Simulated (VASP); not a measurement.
# Hf7N (P-43m) in VASP: single point with PBE

Aim: the single point of Hf7N with PBE.

Program: VASP 6.6.1. These are calculated values, not measurements. Logs are shortened: lines on timing, memory, paths and dates and some standing lists are left out, and cuts for length are marked.

## (1) The cell of the first run

Symmetry: P-43m, No. 215, cubic system. The conventional cell has a = 6.112 Å, b = 6.112 Å, c = 6.112 Å, α = 90.00°, β = 90.00°, γ = 90.00°. Within 2.7 Å of Hf (site symmetry 3m) lie 1 N at 2.01 Å. Within 3.8 Å of Hf (site symmetry -42m) lie 4 Hf at 2.92 Å. Within 2.7 Å of N (site symmetry -43m) lie 4 Hf at 2.01 Å.

The cell was generated, and may not be a known phase.

## (2) Single point, PBE

The input, INCAR:

```
SYSTEM = Hf7N
ALGO = Normal ; EDIFF = 1E-6
ENCUT = 600 ; GGA = PE
GGA_COMPAT = .FALSE. ; ISIF = 2
ISMEAR = 0 ; LASPH = .TRUE.
LCHARG = .TRUE. ; LELF = .TRUE.
LREAL = .FALSE. ; LVHAR = .TRUE.
LWAVE = .FALSE. ; NBANDS = 48
NELM = 120 ; PREC = Accurate
SIGMA = 0.2
```

The input, KPOINTS:

```
k-points
0
G
  3 3 3
  0 0 0
```

The input, POSCAR:

```
Hf7N
1.0
    6.1118408455      0.0000000000      0.0000000000
    0.0000000000      6.1118408455      0.0000000000
    0.0000000000      0.0000000000      6.1118408455
Hf N
7 1
Direct
    0.1901440106      0.1901440106      0.1901440106
    0.0000000000      0.5000000000      0.5000000000
    0.5000000000      0.5000000000      0.0000000000
    0.5000000000      0.0000000000      0.5000000000
    0.8098559894      0.1901440106      0.8098559894
    0.8098559894      0.8098559894      0.1901440106
    0.1901440106      0.8098559894      0.8098559894
    0.0000000000      0.0000000000      0.0000000000
```

Potentials or basis: VASP PAW PBE potentials, release 64 (Hf_pv, N).

Started as:

```console
cat potpaw_PBE.64/Hf_pv/POTCAR potpaw_PBE.64/N/POTCAR > POTCAR
mpirun -np 1 vasp_std > vasp.out
```

OUTCAR:

```text
SYSTEM = Hf7N
   EDIFF = 1E-6
   ENCUT = 600
   GGA = PE
   ISIF = 2
   ISMEAR = 0
   LASPH = .TRUE.
   LREAL = .FALSE.
   NELM = 120
   PREC = Accurate

 ion  position               nearest neighbor table
   1  0.190  0.190  0.190-   8 2.01   3 2.92   4 2.92   2 2.92   6 3.29   7 3.29   5 3.29
   2  0.000  0.500  0.500-   1 2.92   5 2.92   6 2.92   7 2.92
   3  0.500  0.500  0.000-   1 2.92   5 2.92   6 2.92   7 2.92
   4  0.500  0.000  0.500-   1 2.92   5 2.92   6 2.92   7 2.92
   5  0.810  0.190  0.810-   8 2.01   3 2.92   4 2.92   2 2.92   6 3.29   7 3.29   1 3.29
   6  0.810  0.810  0.190-   8 2.01   3 2.92   4 2.92   2 2.92   5 3.29   7 3.29   1 3.29
   7  0.190  0.810  0.810-   8 2.01   3 2.92   4 2.92   2 2.92   5 3.29   6 3.29   1 3.29
   8  0.000  0.000  0.000-   1 2.01   5 2.01   6 2.01   7 2.01

  LATTYP: Found a simple cubic cell.
 ALAT       =     6.1118408455

  Lattice vectors:

 A1 = (   6.1118408455,   0.0000000000,   0.0000000000)
 A2 = (   0.0000000000,   6.1118408455,   0.0000000000)
 A3 = (   0.0000000000,   0.0000000000,   6.1118408455)

Analysis of symmetry for initial positions (statically):
=====================================================================
 Subroutine PRICEL returns:
 Original cell was already a primitive cell.

 Routine SETGRP: Setting up the symmetry group for a
 simple cubic supercell.

 Subroutine GETGRP returns: Found 24 space group operations
 (whereof 24 operations were pure point group operations)
 out of a pool of 48 trial point group operations.

The static configuration has the point symmetry T_d .

Analysis of symmetry for dynamics (positions and initial velocities):
=====================================================================
 Subroutine PRICEL returns:
 Original cell was already a primitive cell.

 Routine SETGRP: Setting up the symmetry group for a
 simple cubic supercell.

 Subroutine GETGRP returns: Found 24 space group operations
 (whereof 24 operations were pure point group operations)
 out of a pool of 48 trial point group operations.

The dynamic configuration has the point symmetry T_d .

 Subroutine INISYM returns: Found 24 space group operations
 (whereof 24 operations are pure point group operations),
 and found     1 'primitive' translations

----------------------------------------------------------------------------------------

                                     Primitive cell

  volume of cell :     228.3054

  direct lattice vectors                    reciprocal lattice vectors
     6.111840845  0.000000000  0.000000000     0.163616826  0.000000000  0.000000000
     0.000000000  6.111840845  0.000000000     0.000000000  0.163616826  0.000000000
     0.000000000  0.000000000  6.111840845     0.000000000  0.000000000  0.163616826

  length of vectors
     6.111840845  6.111840845  6.111840845     0.163616826  0.163616826  0.163616826

  position of ions in fractional coordinates (direct lattice)
     0.190144011  0.190144011  0.190144011
     0.000000000  0.500000000  0.500000000
     0.500000000  0.500000000  0.000000000
     0.500000000  0.000000000  0.500000000
     0.809855989  0.190144011  0.809855989
     0.809855989  0.809855989  0.190144011
     0.190144011  0.809855989  0.809855989
     0.000000000  0.000000000  0.000000000

  ion indices of the primitive-cell ions
   primitive index   ion index
                 1           1
                 2           2
                 3           3
                 4           4
                 5           5
                 6           6
                 7           7
                 8           8

----------------------------------------------------------------------------------------

 KPOINTS: k-points

Automatic generation of k-mesh.
 Grid dimensions read from file:
 generate k-points for:    3    3    3

 Generating k-lattice:

  Cartesian coordinates                     Fractional coordinates (reciprocal lattice)
     0.054538942  0.000000000  0.000000000     0.333333333  0.000000000  0.000000000
     0.000000000  0.054538942  0.000000000     0.000000000  0.333333333  0.000000000
     0.000000000  0.000000000  0.054538942     0.000000000  0.000000000  0.333333333

  Length of vectors
     0.054538942  0.054538942  0.054538942

  Shift w.r.t. Gamma in fractional coordinates (k-lattice)
     0.000000000  0.000000000  0.000000000

 Subroutine IBZKPT returns following result:
 ===========================================

 Found      4 irreducible k-points:

 Following reciprocal coordinates:
            Coordinates               Weight
  0.000000  0.000000  0.000000      1.000000
  0.333333  0.000000  0.000000      6.000000
  0.333333  0.333333  0.000000     12.000000
  0.333333  0.333333  0.333333      8.000000
   k-points           NKPTS =      4   k-points in BZ     NKDIM =      4   number of bands    NBANDS=     48
   number of dos      NEDOS =    301   number of ions     NIONS =      8
   total plane-waves  NPLWV = 125000
   dimension x,y,z NGX =    50 NGY =   50 NGZ =   50
   dimension x,y,z NGXF=   100 NGYF=  100 NGZF=  100
   ions per type =               7   1
   NGX,Y,Z   is equivalent  to a cutoff of  13.60, 13.60, 13.60 a.u.
   NGXF,Y,Z  is equivalent  to a cutoff of  27.20, 27.20, 27.20 a.u.
 SYSTEM =  Hf7N
   PREC   = accura    normal or accurate (medium, high low for compatibility)
   ISTART =      0    job   : 0-new  1-cont  2-samecut
   ICHARG =      2    charge: 1-file 2-atom 10-const
   ISPIN  =      1    spin polarized calculation?
   LNONCOLLINEAR =      F non collinear calculations
   LSORBIT =      F    spin-orbit coupling
   LASPH  =      T    aspherical Exc in radial PAW
   ENCUT  =  600.0 eV  44.10 Ry    6.64 a.u.  12.21 12.21 12.21*2*pi/ulx,y,z
   NELM   =    120;   NELMIN=  2; NELMDL= -5     # of ELM steps
   EDIFF  = 0.1E-05   stopping-criterion for ELM
   LREAL  =      F    real-space projection
   EDIFFG = 0.1E-04   stopping-criterion for IOM
   NSW    =      0    number of steps for IOM
   IBRION =     -1    ionic relax: 0-MD 1-quasi-New 2-CG
   NFREE  =      0    steps in history (QN), initial steepest desc. (CG)
   ISIF   =      2    stress and relaxation
   ISYM   =      2    0-nonsym 1-usesym 2-fastsym
   POTIM  = 0.5000    time-step for ionic-motion
   TEBEG  =    0.0;   TEEND  =   0.0 temperature during run
   PSTRESS=    0.0 pullay stress
   NELECT =      75.0000    total number of electrons
   NUPDOWN=      -1.0000    fix difference up-down
   EMIN   =  10.00;   EMAX   =-10.00  energy-range for DOS
   EFERMI =   0.00;   METHOD = LEGACY
   ISMEAR =     0;   SIGMA  =   0.20  broadening in eV -4-tet -1-fermi 0-gaus
   EFERMI_NEDOS =   21; number of points for ismear=-14 and -15
   IALGO  =     38    algorithm
   IMIX   =      4    mixing-type and parameters
     AMIX     =   0.40;   BMIX     =  1.00
     AMIX_MAG =   1.60;   BMIX_MAG =  1.00
  volume/ion in A,a.u.               =      28.54       192.59
  Fermi-wavevector in a.u.,A,eV,Ry     =   1.129596  2.134627 17.360864  1.275988
  Thomas-Fermi vector in A             =   2.266290
   LORBIT       =      0    0 simple, 1 ext, 2 COOP (PROOUT), +10 PAW based schemes
   GGA     = PE    functional components
   LHFCALC =     F    Hartree Fock is set to
   AEXX    =    0.0000 exact exchange contribution
   IVDW    =     0    specifies the selected vdW correction
   LEPSILON=     F    determine dielectric tensor
   LRPA    =     F    only Hartree local field effects (RPA)
 non-spin polarized calculation
 Gauss-broadening in eV      SIGMA  =   0.20
  energy-cutoff  :      600.00
  volume of cell :      228.31
 maximum number of plane-waves:      7689
 NGX is ok and might be reduce to    50

 number of electron      75.0000018 magnetization

 Free energy of the ion-electron system (eV)
  ---------------------------------------------------
  ext. energy  EPLUGINS =         0.00000000
  ---------------------------------------------------
  free energy    TOTEN  =       -67.67580163 eV

  energy without entropy =      -67.31343618  energy(sigma->0) =      -67.49461890

 E-fermi :   2.4201     XC(G=0):  -9.6233

 val. band max:        2.4180965597   @ k =   0.3333   0.3333   0.0000
 cond. band min:       2.4439742759   @ k =   0.3333   0.3333   0.3333
 fundamental gap:      0.0258777162
 Fermi energy:         2.4200694899

 k-point     1 :       0.0000    0.0000    0.0000
  band No.  band energies     occupation
      1     -28.7800      2.00000
      2     -28.6872      2.00000
      3     -28.6872      2.00000
      4     -28.6872      2.00000
      5     -28.6738      2.00000
      6     -28.6738      2.00000
[... 40 lines left out ...]
     47       5.1635      0.00000
     48       5.1738      0.00000

 k-point     2 :       0.3333    0.0000    0.0000
  band No.  band energies     occupation
      1     -28.8399      2.00000
      2     -28.7198      2.00000
      3     -28.7111      2.00000
      4     -28.7111      2.00000
      5     -28.6724      2.00000
      6     -28.6492      2.00000
[... 40 lines left out ...]
     47       4.2066      0.00000
     48       4.7425      0.00000

 k-point     3 :       0.3333    0.3333    0.0000
  band No.  band energies     occupation
      1     -28.8709      2.00000
      2     -28.7263      2.00000
      3     -28.7152      2.00000
      4     -28.6811      2.00000
      5     -28.6794      2.00000
      6     -28.6554      2.00000
[... 40 lines left out ...]
     47       3.9357      0.00000
     48       4.2872      0.00000

 k-point     4 :       0.3333    0.3333    0.3333
  band No.  band energies     occupation
      1     -28.8875      2.00000
      2     -28.7025      2.00000
      3     -28.7025      2.00000
      4     -28.6764      2.00000
      5     -28.6502      2.00000
      6     -28.6292      2.00000
[... 40 lines left out ...]
     47       3.8358      0.00000
     48       4.4334      0.00000

------------------------ aborting loop because EDIFF is reached ----------------------------------------

  FORCE on cell =-STRESS in cart. coord.  units (eV):
  Direction    XX          YY          ZZ          XY          YZ          ZX
  --------------------------------------------------------------------------------------
  -------------------------------------------------------------------------------------
  Total       -0.7986379     -0.7986379     -0.7986379     -0.0000000      0.0000000      0.0000000
  in kB       -5.6045971     -5.6045971     -5.6045971     -0.0000000      0.0000000      0.0000000
  external PRESSURE =      -5.6045971 kB  Pullay stress =       0.0000000 kB

 VOLUME and BASIS-vectors are now :
 -----------------------------------------------------------------------------
  energy-cutoff  :      600.00
  volume of cell :      228.31
      direct lattice vectors                 reciprocal lattice vectors
     6.111840845  0.000000000  0.000000000     0.163616826  0.000000000  0.000000000
     0.000000000  6.111840845  0.000000000     0.000000000  0.163616826  0.000000000
     0.000000000  0.000000000  6.111840845     0.000000000  0.000000000  0.163616826

 POSITION                                       TOTAL-FORCE (eV/Angst)
 -----------------------------------------------------------------------------------
      1.16213      1.16213      1.16213        -0.027791     -0.027791     -0.027791
      0.00000      3.05592      3.05592        -0.000000      0.000000      0.000000
      3.05592      3.05592      0.00000        -0.000000     -0.000000      0.000000
      3.05592      0.00000      3.05592        -0.000000     -0.000000      0.000000
      4.94971      1.16213      4.94971         0.027791     -0.027791      0.027791
      4.94971      4.94971      1.16213         0.027791      0.027791     -0.027791
      1.16213      4.94971      4.94971        -0.027791      0.027791      0.027791
      0.00000      0.00000      0.00000        -0.000000     -0.000000      0.000000
 -----------------------------------------------------------------------------------
    total drift:                                0.000000      0.000000      0.000000

  FREE ENERGIE OF THE ION-ELECTRON SYSTEM (eV)
  ---------------------------------------------------
  free  energy   TOTEN  =       -67.6758016267 eV

  energy  without entropy=      -67.3134361785  energy(sigma->0) =      -67.49461890
```

It took 80 s on 1 thread of Intel Xeon 8481C, shared host; peak memory 0.35 GiB.

Results:

```yaml
Free_energy: -67.6758 eV
Pressure: -0.6 GPa
Largest_force: 0.048 eV/Å
Band_gap_on_the_k_mesh: zero (an odd number of electrons rules out a gap without spin polarisation)
```

Forces in eV/Å, atoms in the order of the input:
```
Hf  -0.028 -0.028 -0.028
Hf   0.000  0.000  0.000
Hf   0.000  0.000  0.000
Hf   0.000  0.000  0.000
Hf   0.028 -0.028  0.028
Hf   0.028  0.028 -0.028
Hf  -0.028  0.028  0.028
N    0.000  0.000  0.000
```

Caveat: spin-orbit coupling is left out, which moves the levels of the heavy elements.

The gap in the log of VASP goes by the Fermi energy; the results here count the filled bands.